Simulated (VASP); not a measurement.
# CdS (Fm-3m) in VASP: elastic constants with PBEsol

Aim: the elastic constants of CdS with PBEsol.

All numbers are computed with VASP 6.6.1; they aren't measurements. Logs are shortened: lines on timing, memory, paths and dates and some standing lists are left out, and cuts for length are marked.

## Step 1: The cell of the first run

Symmetry: Fm-3m, No. 225, cubic system. Conventional cell: a = 5.357 Å, b = 5.357 Å, c = 5.357 Å, α = 90.00°, β = 90.00°, γ = 90.00°. Within 3.5 Å of Cd (site symmetry m-3m) lie 6 S at 2.68 Å. S (site symmetry m-3m) has 6 Cd at 2.68 Å within 3.5 Å.

## Step 2: Elastic constants, PBEsol

File INCAR:

```
PREC = Accurate ; ENCUT = 600
EDIFF = 1E-8 ; ISMEAR = -1
SIGMA = 0.1 ; LREAL = False
LASPH = True ; NELM = 100
ALGO = Normal ; ISIF = 3
LWAVE = False ; LCHARG = False
GGA = PS ; IBRION = 6
NFREE = 2 ; POTIM = 0.015
NSW = 1
```

File KPOINTS:

```
Automatic mesh
0
Gamma
  16 16 16
```

File POSCAR:

```
CdS
1.0
    0.0000000000      2.6787463476      2.6787463476
    2.6787463476      0.0000000000      2.6787463476
    2.6787463476      2.6787463476      0.0000000000
Cd S
1 1
Direct
    0.0000000000      0.0000000000      0.0000000000
    0.5000000000      0.5000000000      0.5000000000
```

Potentials or basis: VASP PAW PBE potentials, release 64 (Cd, S).

Command:

```bash
$ cat potpaw_PBE.64/Cd/POTCAR potpaw_PBE.64/S/POTCAR > POTCAR
$ mpirun -np 1 vasp_std > vasp.out
```

OUTCAR:

```text
PREC = Accurate
   ENCUT = 600
   EDIFF = 1E-8
   ISMEAR = -1
   LREAL = False
   LASPH = True
   NELM = 100
   ISIF = 3
   GGA = PS
   IBRION = 6
   NFREE = 2
   POTIM = 0.015
   NSW = 1

 ion  position               nearest neighbor table
   1  0.000  0.000  0.000-   2 2.68   2 2.68   2 2.68   2 2.68   2 2.68   2 2.68
   2  0.500  0.500  0.500-   1 2.68   1 2.68   1 2.68   1 2.68   1 2.68   1 2.68

  LATTYP: Found a face centered cubic cell.
 ALAT       =     5.3574926952

  Lattice vectors:

 A1 = (   0.0000000000,   2.6787463476,   2.6787463476)
 A2 = (   2.6787463476,   0.0000000000,   2.6787463476)
 A3 = (   2.6787463476,   2.6787463476,   0.0000000000)

Analysis of symmetry for initial positions (statically):
=====================================================================
 Subroutine PRICEL returns:
 Original cell was already a primitive cell.

 Routine SETGRP: Setting up the symmetry group for a
 face centered cubic supercell.

 Subroutine GETGRP returns: Found 48 space group operations
 (whereof 48 operations were pure point group operations)
 out of a pool of 48 trial point group operations.

The static configuration has the point symmetry O_h .

Analysis of symmetry for dynamics (positions and initial velocities):
=====================================================================
 Subroutine PRICEL returns:
 Original cell was already a primitive cell.

 Routine SETGRP: Setting up the symmetry group for a
 face centered cubic supercell.

 Subroutine GETGRP returns: Found 48 space group operations
 (whereof 48 operations were pure point group operations)
 out of a pool of 48 trial point group operations.

The dynamic configuration has the point symmetry O_h .

 Subroutine INISYM returns: Found 48 space group operations
 (whereof 48 operations are pure point group operations),
 and found     1 'primitive' translations

----------------------------------------------------------------------------------------

                                     Primitive cell

  volume of cell :      38.4437

  direct lattice vectors                    reciprocal lattice vectors
     0.000000000  2.678746348  2.678746348    -0.186654478  0.186654478  0.186654478
     2.678746348  0.000000000  2.678746348     0.186654478 -0.186654478  0.186654478
     2.678746348  2.678746348  0.000000000     0.186654478  0.186654478 -0.186654478

  length of vectors
     3.788319415  3.788319415  3.788319415     0.323295039  0.323295039  0.323295039

  position of ions in fractional coordinates (direct lattice)
     0.000000000  0.000000000  0.000000000
     0.500000000  0.500000000  0.500000000

  ion indices of the primitive-cell ions
   primitive index   ion index
                 1           1
                 2           2

----------------------------------------------------------------------------------------

 KPOINTS: Automatic mesh

Automatic generation of k-mesh.
 Grid dimensions read from file:
 generate k-points for:   16   16   16

 Generating k-lattice:

  Cartesian coordinates                     Fractional coordinates (reciprocal lattice)
    -0.011665905  0.011665905  0.011665905     0.062500000  0.000000000  0.000000000
     0.011665905 -0.011665905  0.011665905     0.000000000  0.062500000  0.000000000
     0.011665905  0.011665905 -0.011665905     0.000000000  0.000000000  0.062500000

  Length of vectors
[... 106 lines left out ...]

  FORCE on cell =-STRESS in cart. coord.  units (eV):
  Direction    XX          YY          ZZ          XY          YZ          ZX
  --------------------------------------------------------------------------------------
  -------------------------------------------------------------------------------------
  Total        0.6073390      0.6073390      0.6073390      0.0000000     -0.0000000     -0.0000000
  in kB       25.3114485     25.3114485     25.3114485      0.0000000     -0.0000000     -0.0000000
  external PRESSURE =      25.3114485 kB  Pullay stress =       0.0000000 kB
[... 89 lines left out ...]
  FREE ENERGIE OF THE ION-ELECTRON SYSTEM (eV)
  ---------------------------------------------------
  free  energy   TOTEN  =        -6.6264990704 eV

  energy  without entropy=       -6.6222233499  energy(sigma->0) =       -6.62436121

[... ionic steps 4 to 14 ...]

--------------------------------------- Ionic step       15  -------------------------------------------

 number of electron      17.9999999 magnetization

------------------------ aborting loop because EDIFF is reached ----------------------------------------
[... 67 lines left out ...]
--------------------------------------- Ionic step       17  -------------------------------------------

 number of electron      17.9999995 magnetization

 Free energy of the ion-electron system (eV)
  ---------------------------------------------------
  ext. energy  EPLUGINS =         0.00000000
  ---------------------------------------------------
  free energy    TOTEN  =        -6.64011196 eV

  energy without entropy =       -6.63584070  energy(sigma->0) =       -6.63797633

 E-fermi :   3.7437     XC(G=0): -10.9170

 val. band max:        3.5753105381   @ k =   0.0000   0.5000   0.5000
 cond. band min:       3.7757296898   @ k =   0.4375   0.4375   0.0000
 fundamental gap:      0.2004191517
 Fermi energy:         3.7437120976

 k-point     1 :       0.0000    0.0000    0.0000
  band No.  band energies     occupation
      1      -9.8389      2.00000
      2      -4.2991      2.00000
      3      -4.2985      2.00000
      4      -4.2954      2.00000
      5      -4.2954      2.00000
      6      -4.2952      2.00000
      7       2.5578      1.99999
      8       2.5578      1.99999
      9       2.5579      1.99999
     10       4.5352      0.00073
     11      12.6183      0.00000
     12      12.6183      0.00000
     13      12.6188      0.00000
[... 354 lines left out ...]
  band No.  band energies     occupation
      1      -9.7370      2.00000
      2      -4.3495      2.00000
      3      -4.3271      2.00000
      4      -4.3083      2.00000
      5      -4.2805      2.00000
      6      -4.2627      2.00000
      7       1.7500      2.00000
      8       2.4560      1.99999
      9       2.7225      1.99993
     10       5.4232      0.00000
     11      11.7447      0.00000
     12      12.2316      0.00000
     13      12.7149      0.00000

 [... further k-points ...]
[... 5 lines left out ...]
  --------------------------------------------------------------------------------------
  -------------------------------------------------------------------------------------
  Total        0.6137572      0.6067596      0.6067596     -0.0000000      0.0000000      0.0000000
  in kB       25.5789312     25.2873000     25.2873000     -0.0000000      0.0000000      0.0000000
  external PRESSURE =      25.3845104 kB  Pullay stress =       0.0000000 kB
[... 17 lines left out ...]
  FREE ENERGIE OF THE ION-ELECTRON SYSTEM (eV)
  ---------------------------------------------------
  free  energy   TOTEN  =        -6.6401119602 eV

  energy  without entropy=       -6.6358407011  energy(sigma->0) =       -6.63797633

 INTERNAL STRAIN TENSORS FROM STRAINED CELLS
 ============================================

 INTERNAL STRAIN TENSOR FOR ION    1 for displacements in x,y,z  (eV/Angst):
          X           Y           Z          XY          YZ          ZX
  --------------------------------------------------------------------------------
  x     0.00000     0.00000    -0.00000    -0.00000     0.00000     0.00000
  y    -0.00000     0.00000     0.00000    -0.00000     0.00000     0.00000
  z     0.00000    -0.00000    -0.00000     0.00000     0.00000     0.00000

 INTERNAL STRAIN TENSORS FROM DISPLACED ATOMS
 ============================================

 INTERNAL STRAIN TENSOR FOR ION    1 for displacements in x,y,z  (eV/Angst):
          X           Y           Z          XY          YZ          ZX
  --------------------------------------------------------------------------------
  x     0.00000     0.00000     0.00000     0.00000     0.00000     0.00000
  y     0.00000     0.00000     0.00000     0.00000     0.00000     0.00000
  z     0.00000     0.00000     0.00000     0.00000     0.00000     0.00000

 INTERNAL STRAIN TENSOR FOR ION    2 for displacements in x,y,z  (eV/Angst):
          X           Y           Z          XY          YZ          ZX
  --------------------------------------------------------------------------------
  x     0.00000     0.00000     0.00000     0.00000     0.00000     0.00000
  y     0.00000     0.00000     0.00000     0.00000     0.00000     0.00000
  z     0.00000     0.00000     0.00000     0.00000     0.00000     0.00000

 Eigenvectors and eigenvalues of the dynamical matrix
 ----------------------------------------------------

   1 f  =    4.832327 THz    30.362408 2PiTHz  161.189090 cm-1    19.984891 meV
             X         Y         Z           dx          dy          dz
      0.000000  0.000000  0.000000    -0.456869   -0.108919   -0.000000
      2.678746  2.678746  2.678746     0.858773    0.204734    0.000000
[... 21 lines left out ...]
   6 f/i=    0.007874 THz     0.049471 2PiTHz    0.262634 cm-1     0.032562 meV
             X         Y         Z           dx          dy          dz
      0.000000  0.000000  0.000000    -0.342532    0.695397   -0.422495
      2.678746  2.678746  2.678746    -0.182228    0.369953   -0.224768

--------------------------------------------------------------------------------------------------------

 ELASTIC MODULI CONTR FROM IONIC RELAXATION (kBar)
 Direction    XX          YY          ZZ          XY          YZ          ZX
 --------------------------------------------------------------------------------
 XX           0.0000      0.0000      0.0000      0.0000      0.0000      0.0000
 YY           0.0000      0.0000      0.0000      0.0000      0.0000      0.0000
 ZZ           0.0000      0.0000      0.0000      0.0000      0.0000      0.0000
 XY           0.0000      0.0000      0.0000      0.0000      0.0000      0.0000
 YZ           0.0000      0.0000      0.0000      0.0000      0.0000      0.0000
 ZX           0.0000      0.0000      0.0000      0.0000      0.0000      0.0000
 --------------------------------------------------------------------------------

 TOTAL ELASTIC MODULI (kBar)
 Direction    XX          YY          ZZ          XY          YZ          ZX
 --------------------------------------------------------------------------------
 XX        1645.7931    579.3416    579.3416     -0.0000      0.0000      0.0000
 YY         579.3416   1645.7931    579.3416     -0.0000      0.0000      0.0000
 ZZ         579.3416    579.3416   1645.7931     -0.0000     -0.0000      0.0000
 XY          -0.0000     -0.0000     -0.0000    338.3956      0.0000     -0.0000
 YZ           0.0000      0.0000     -0.0000      0.0000    338.3956     -0.0000
 ZX           0.0000      0.0000      0.0000     -0.0000     -0.0000    338.3956
 --------------------------------------------------------------------------------
```

Wall time 1.7 h (1 thread of Oxide Virtual Turin-like, shared host); peak memory 1.1 GiB.

What came out:

* Elastic constants C11, C12, C44: 167, 60, 34 GPa
* Voigt bulk modulus: 96 GPa
* Highest phonon frequency at Γ, LO-TO splitting left out: 161 cm⁻¹

Phonon frequencies in cm⁻¹ (negative: imaginary):
```
              q point        frequencies
(0.000, 0.000, 0.000)  0 0 0 161 161 161
```

Elastic tensor in Voigt notation (GPa, in the Cartesian axes of the cell as first typed):
```
167  60  60   0   0   0
 60 167  60   0   0   0
 60  60 167   0   0   0
  0   0   0  34   0   0
  0   0   0   0  34   0
  0   0   0   0   0  34
```

Clamped-ion elastic tensor (GPa):
```
167  60  60   0   0   0
 60 167  60   0   0   0
 60  60 167   0   0   0
  0   0   0  34   0   0
  0   0   0   0  34   0
  0   0   0   0   0  34
```

On the elastic constants: the cell is under a pressure of 2.5 GPa, the mean of the first three numbers on OUTCAR's first "in kB" line. By the convention of its IBRION = 6 tables, VASP leaves the pressure out of the nine constants of the upper-left block (C11, C12, …, C33). The slopes of stress against strain, which give the moduli and decide stability, include it. So 2.5 GPa was added to those nine, and the others, such as C44, are unchanged. That makes C11 167 GPa in place of 165, and the Voigt bulk modulus 96 GPa in place of 93. The table in the OUTCAR excerpt is as VASP printed it.

Caveat: the cell is under stress, which shifts elastic constants; the PAW data sets were made with another functional, which shifts forces and pressure a little.
